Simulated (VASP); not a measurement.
# O (R3m) in VASP: single point with PBEsol

Aim: the single point of O with PBEsol.

Program: VASP 6.6.1. These are calculated values, not measurements. Logs are shortened: lines on timing, memory, paths and dates and some standing lists are left out, and cuts for length are marked.

### 1 The cell of the first run

The structure is trigonal, space group R3m (No. 160). Conventional cell: a = 6.375 Å, b = 6.375 Å, c = 7.866 Å, α = 90.00°, β = 90.00°, γ = 120.00°. O (site symmetry m) has 8 O at 2.77 to 3.60 Å within 3.7 Å.

### 2 Single point, PBEsol

INCAR

```
SYSTEM = O
PREC = Accurate
ENCUT = 600
EDIFF = 1E-6
ISMEAR = -1
SIGMA = 0.1
LREAL = .FALSE.
LASPH = .TRUE.
NELM = 120
ALGO = Normal
ISIF = 2
LWAVE = .FALSE.
LCHARG = .FALSE.
GGA = PS
NBANDS = 16
GGA_COMPAT = .FALSE.
```

KPOINTS

```
regular mesh
0
G
  4 4 4
  0 0 0
```

POSCAR

```
O
1.0
    3.1877289300      1.8404361500      2.6221107200
   -3.1877289300      1.8404361500      2.6221107200
    0.0000000000     -3.6808723100      2.6221107200
O
3
Direct
    0.0365325900      0.6019416700      0.0365325900
    0.0365325900      0.0365325900      0.6019416700
    0.6019416700      0.0365325900      0.0365325900
```

Potentials or basis: VASP PAW PBE potentials, release 64 (O).

The run is started by

```sh
$ cat potpaw_PBE.64/O/POTCAR > POTCAR
$ mpirun -np 1 vasp_std > vasp.out
```

OUTCAR:

```text
SYSTEM = O
   PREC = Accurate
   ENCUT = 600
   EDIFF = 1E-6
   ISMEAR = -1
   LREAL = .FALSE.
   LASPH = .TRUE.
   NELM = 120
   ISIF = 2
   GGA = PS

 ion  position               nearest neighbor table
   1  0.037  0.602  0.037-
   2  0.037  0.037  0.602-
   3  0.602  0.037  0.037-

  LATTYP: Found a trigonal (rhomboedric) cell.
 ALAT       =     4.5193235756
 COS(alpha) =     0.0049477431

  Lattice vectors:

 A1 = (   3.1877289300,   1.8404361500,   2.6221107200)
 A2 = (  -3.1877289300,   1.8404361500,   2.6221107200)
 A3 = (   0.0000000000,  -3.6808723100,   2.6221107200)

Analysis of symmetry for initial positions (statically):
=====================================================================
 Subroutine PRICEL returns:
 Original cell was already a primitive cell.

 Routine SETGRP: Setting up the symmetry group for a
 trigonal (rhombohedral) supercell.

 Subroutine GETGRP returns: Found  6 space group operations
 (whereof  6 operations were pure point group operations)
 out of a pool of 12 trial point group operations.

The static configuration has the point symmetry C_3v.

Analysis of symmetry for dynamics (positions and initial velocities):
=====================================================================
 Subroutine PRICEL returns:
 Original cell was already a primitive cell.

 Routine SETGRP: Setting up the symmetry group for a
 trigonal (rhombohedral) supercell.

 Subroutine GETGRP returns: Found  6 space group operations
 (whereof  6 operations were pure point group operations)
 out of a pool of 12 trial point group operations.

The dynamic configuration has the point symmetry C_3v.

 Subroutine INISYM returns: Found  6 space group operations
 (whereof  6 operations are pure point group operations),
 and found     1 'primitive' translations

----------------------------------------------------------------------------------------

                                     Primitive cell

  volume of cell :      92.3006

  direct lattice vectors                    reciprocal lattice vectors
     3.187728930  1.840436150  2.622110720     0.156851480  0.090558244  0.127124050
    -3.187728930  1.840436150  2.622110720    -0.156851480  0.090558244  0.127124050
     0.000000000 -3.680872310  2.622110720     0.000000000 -0.181116488  0.127124049

  length of vectors
     4.519323576  4.519323576  4.519323577     0.221277442  0.221277442  0.221277442

  position of ions in fractional coordinates (direct lattice)
     0.036532590  0.601941670  0.036532590
     0.036532590  0.036532590  0.601941670
     0.601941670  0.036532590  0.036532590

  ion indices of the primitive-cell ions
   primitive index   ion index
                 1           1
                 2           2
                 3           3

----------------------------------------------------------------------------------------

 KPOINTS: regular mesh

Automatic generation of k-mesh.
 Grid dimensions read from file:
 generate k-points for:    4    4    4

 Generating k-lattice:

  Cartesian coordinates                     Fractional coordinates (reciprocal lattice)
     0.039212870  0.022639561  0.031781012     0.250000000  0.000000000  0.000000000
    -0.039212870  0.022639561  0.031781012     0.000000000  0.250000000  0.000000000
     0.000000000 -0.045279122  0.031781012    -0.000000000 -0.000000000  0.250000000

  Length of vectors
     0.055319361  0.055319361  0.055319360

  Shift w.r.t. Gamma in fractional coordinates (k-lattice)
     0.000000000  0.000000000  0.000000000

 Subroutine IBZKPT returns following result:
 ===========================================

 Found     13 irreducible k-points:

 Following reciprocal coordinates:
            Coordinates               Weight
  0.000000  0.000000  0.000000      1.000000
  0.250000  0.000000  0.000000      6.000000
  0.500000  0.000000  0.000000      3.000000
  0.250000  0.250000  0.000000      6.000000
  0.500000  0.250000  0.000000     12.000000
 -0.250000  0.250000  0.000000      6.000000
  0.500000  0.500000  0.000000      3.000000
  0.250000  0.250000  0.250000      2.000000
  0.500000  0.250000  0.250000      6.000000
 -0.250000  0.250000  0.250000      6.000000
  0.500000  0.500000  0.250000      6.000000
 -0.250000  0.500000  0.250000      6.000000
  0.500000  0.500000  0.500000      1.000000
   k-points           NKPTS =     13   k-points in BZ     NKDIM =     13   number of bands    NBANDS=     16
   number of dos      NEDOS =    301   number of ions     NIONS =      3
   total plane-waves  NPLWV =  46656
   dimension x,y,z NGX =    36 NGY =   36 NGZ =   36
   dimension x,y,z NGXF=    72 NGYF=   72 NGZF=   72
   ions per type =               3
   NGX,Y,Z   is equivalent  to a cutoff of  13.24, 13.24, 13.24 a.u.
   NGXF,Y,Z  is equivalent  to a cutoff of  26.49, 26.49, 26.49 a.u.
 SYSTEM =  O
   PREC   = accura    normal or accurate (medium, high low for compatibility)
   ISTART =      0    job   : 0-new  1-cont  2-samecut
   ICHARG =      2    charge: 1-file 2-atom 10-const
   ISPIN  =      1    spin polarized calculation?
   LNONCOLLINEAR =      F non collinear calculations
   LSORBIT =      F    spin-orbit coupling
   LASPH  =      T    aspherical Exc in radial PAW
   ENCUT  =  600.0 eV  44.10 Ry    6.64 a.u.   9.03  9.03  9.03*2*pi/ulx,y,z
   NELM   =    120;   NELMIN=  2; NELMDL= -5     # of ELM steps
   EDIFF  = 0.1E-05   stopping-criterion for ELM
   LREAL  =      F    real-space projection
   EDIFFG = 0.1E-04   stopping-criterion for IOM
   NSW    =      0    number of steps for IOM
   IBRION =     -1    ionic relax: 0-MD 1-quasi-New 2-CG
   NFREE  =      0    steps in history (QN), initial steepest desc. (CG)
   ISIF   =      2    stress and relaxation
   ISYM   =      2    0-nonsym 1-usesym 2-fastsym
   POTIM  = 0.5000    time-step for ionic-motion
   TEBEG  =    0.0;   TEEND  =   0.0 temperature during run
   PSTRESS=    0.0 pullay stress
   NELECT =      18.0000    total number of electrons
   NUPDOWN=      -1.0000    fix difference up-down
   EMIN   =  10.00;   EMAX   =-10.00  energy-range for DOS
   EFERMI =   0.00;   METHOD = LEGACY
   ISMEAR =    -1;   SIGMA  =   0.10  broadening in eV -4-tet -1-fermi 0-gaus
   EFERMI_NEDOS =   21; number of points for ismear=-14 and -15
   IALGO  =     38    algorithm
   IMIX   =      4    mixing-type and parameters
     AMIX     =   0.40;   BMIX     =  1.00
     AMIX_MAG =   1.60;   BMIX_MAG =  1.00
  volume/ion in A,a.u.               =      30.77       207.63
  Fermi-wavevector in a.u.,A,eV,Ry     =   0.949360  1.794030 12.262715  0.901284
  Thomas-Fermi vector in A             =   2.077635
   LORBIT       =      0    0 simple, 1 ext, 2 COOP (PROOUT), +10 PAW based schemes
   GGA     = PS    functional components
   LHFCALC =     F    Hartree Fock is set to
   AEXX    =    0.0000 exact exchange contribution
   IVDW    =     0    specifies the selected vdW correction
   LEPSILON=     F    determine dielectric tensor
   LRPA    =     F    only Hartree local field effects (RPA)
 non-spin polarized calculation
  energy-cutoff  :      600.00
  volume of cell :       92.30
 maximum number of plane-waves:      3112
   NGX = 19   NGY = 19   NGZ = 19

 number of electron      18.0000003 magnetization

 Free energy of the ion-electron system (eV)
  ---------------------------------------------------
  ext. energy  EPLUGINS =         0.00000000
  ---------------------------------------------------
  free energy    TOTEN  =        -3.14888203 eV

  energy without entropy =       -2.66449554  energy(sigma->0) =       -2.90668879

 E-fermi :  -6.5766     XC(G=0):  -5.7351

 val. band max:       -6.5771158927   @ k =   0.2500   0.0000   0.0000
 cond. band min:      -6.5746285941   @ k =   0.5000   0.0000   0.0000
 fundamental gap:      0.0024872985
 Fermi energy:        -6.5765689773

 k-point     1 :       0.0000    0.0000    0.0000
  band No.  band energies     occupation
      1     -22.1049      2.00000
      2     -21.6022      2.00000
      3     -21.6022      2.00000
      4      -7.7308      1.99998
      5      -7.4498      1.99968
      6      -7.4498      1.99968
[... 8 lines left out ...]
     15       8.0983      0.00000
     16       8.0983      0.00000

 k-point     2 :       0.2500    0.0000    0.0000
  band No.  band energies     occupation
      1     -22.0614      2.00000
      2     -21.6467      2.00000
      3     -21.6006      2.00000
      4      -7.6787      1.99997
      5      -7.3813      1.99936
      6      -7.3716      1.99930
[... 8 lines left out ...]
     15       7.5683      0.00000
     16       8.4737      0.00000

 k-point     3 :       0.5000    0.0000    0.0000
  band No.  band energies     occupation
      1     -22.0054      2.00000
      2     -21.7036      2.00000
      3     -21.5990      2.00000
      4      -7.6169      1.99994
      5      -7.2917      1.99843
      6      -7.2099      1.99645
[... 8 lines left out ...]
     15       8.0273      0.00000
     16       8.8560      0.00000

 k-point     4 :       0.2500    0.2500    0.0000
  band No.  band energies     occupation
      1     -22.0225      2.00000
      2     -21.6588      2.00000
      3     -21.6252      2.00000
      4      -7.7320      1.99998
      5      -7.3793      1.99935
      6      -7.2180      1.99673
[... 8 lines left out ...]
     15       6.3479      0.00000
     16       8.0731      0.00000
[... 115 lines left out ...]
 k-point    11 :       0.5000    0.5000    0.2500
  band No.  band energies     occupation
      1     -21.8997      2.00000
      2     -21.7121      2.00000
      3     -21.6837      2.00000
      4      -7.9288      2.00000
      5      -7.4758      1.99975
      6      -7.3224      1.99885
[... 8 lines left out ...]
     15       5.9977      0.00000
     16       6.8151      0.00000

 k-point    12 :      -0.2500    0.5000    0.2500
  band No.  band energies     occupation
      1     -21.9374      2.00000
      2     -21.7038      2.00000
      3     -21.6591      2.00000
      4      -7.7938      1.99999
      5      -7.4311      1.99961
      6      -7.2571      1.99779
[... 8 lines left out ...]
     15       7.0043      0.00000
     16       7.4966      0.00000

 k-point    13 :       0.5000    0.5000    0.5000
  band No.  band energies     occupation
      1     -21.8699      2.00000
      2     -21.7099      2.00000
      3     -21.7099      2.00000
      4      -8.0709      2.00000
      5      -7.4591      1.99971
      6      -7.4591      1.99971
[... 8 lines left out ...]
     15       6.8381      0.00000
     16       6.8381      0.00000

------------------------ aborting loop because EDIFF is reached ----------------------------------------

  FORCE on cell =-STRESS in cart. coord.  units (eV):
  Direction    XX          YY          ZZ          XY          YZ          ZX
  --------------------------------------------------------------------------------------
  -------------------------------------------------------------------------------------
  Total       -4.7671550     -4.7671550     -2.7685652      0.0000000      0.0000000      0.0000000
  in kB      -82.7495117    -82.7495115    -48.0574712      0.0000000      0.0000001      0.0000000
  external PRESSURE =     -71.1854982 kB  Pullay stress =       0.0000000 kB

 VOLUME and BASIS-vectors are now :
 -----------------------------------------------------------------------------
  energy-cutoff  :      600.00
  volume of cell :       92.30
      direct lattice vectors                 reciprocal lattice vectors
     3.187728930  1.840436150  2.622110720     0.156851480  0.090558244  0.127124050
    -3.187728930  1.840436150  2.622110720    -0.156851480  0.090558244  0.127124050
     0.000000000 -3.680872310  2.622110720     0.000000000 -0.181116488  0.127124049

 POSITION                                       TOTAL-FORCE (eV/Angst)
 -----------------------------------------------------------------------------------
     -1.80237      1.04060      1.76994        -1.163955      0.672010      0.000000
      0.00000     -2.08120      1.76994         0.000000     -1.344020     -0.000000
      1.80237      1.04060      1.76994         1.163955      0.672010      0.000000
 -----------------------------------------------------------------------------------
    total drift:                               -0.000000      0.000000     -0.000123

  FREE ENERGIE OF THE ION-ELECTRON SYSTEM (eV)
  ---------------------------------------------------
  free  energy   TOTEN  =        -3.1488820301 eV

  energy  without entropy=       -2.6644955427  energy(sigma->0) =       -2.90668879
```

Run time: 29 s. Hardware: 1 thread of Intel Xeon 8259CL, shared host; peak memory 0.19 GiB.

What came out:

| Quantity | Value |
| --- | --- |
| Free energy | -3.1489 eV |
| Pressure | -7.1 GPa |
| Largest force | 1.344 eV/Å |
| Band gap on the k mesh | zero (bands 9 and 10 overlap by 0.16 eV) |

Forces on the atoms (eV/Å):
```
O   -1.164  0.672  0.000
O    0.000 -1.344  0.000
O    1.164  0.672  0.000
```

Stress tensor (GPa, compression positive):
```
-8.27  0.00  0.00
 0.00 -8.27  0.00
 0.00  0.00 -4.81
```

Caveat: the cell stands under tension; the nearest neighbours stand farther apart than a usual bond; the PAW data sets were made with another functional, which shifts forces and pressure a little.
